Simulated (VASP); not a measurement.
A run of VASP 6.6.1 is set up as follows.

INCAR

```
SYSTEM = AlCu
  PREC = Accurate
  ENCUT = 600
  EDIFF = 1E-6
  ISMEAR = -1
  SIGMA = 0.05
  LREAL = .FALSE.
  LASPH = .TRUE.
  NELM = 100
  ALGO = Normal
  ISIF = 3
  LWAVE = .FALSE.
  LCHARG = .FALSE.
  GGA = PE
  IBRION = 2
  NSW = 60
  EDIFFG = -0.005
```

The input KPOINTS:

```
regular mesh
0
G
  14 14 14
  0 0 0
```

POSCAR

```
AlCu
1.0
    0.0000000000      2.5189918944      2.5189918944
    2.5189918944      0.0000000000      2.5189918944
    2.5189918944      2.5189918944      0.0000000000
Cu Al
1 1
Direct
    0.0000000000      0.0000000000      0.0000000000
    0.5000000000      0.5000000000      0.5000000000
```

Potentials or basis: VASP PAW PBE potentials, release 64 (Cu, Al).

Command:

```bash
$ cat potpaw_PBE.64/Cu/POTCAR potpaw_PBE.64/Al/POTCAR > POTCAR
$ mpirun -np 1 vasp_std > vasp.out
```

(1) Predict the space group after relaxing (to 0.05 Å).

(2) Estimate the relaxed volume.

(3) Predict the relaxed cell.

(4) Estimate the band gap on the k mesh.

Results:

(1) Fm-3m (No. 225).

(2) 16.18 Å³/atom.

(3) a = 3.577 Å, b = 3.577 Å, c = 3.577 Å, α = 60.00°, β = 60.00°, γ = 60.00°.

(4) zero (band 7 reaches 11.88 eV, above the bottom of band 8 at 4.92 eV).

Time and hardware: the PBE cell relaxation behind this (2 atoms in its input) took 25 s (wall time) on one MPI rank of Intel Xeon 6975P-C (Granite Rapids). The host was shared with other jobs.
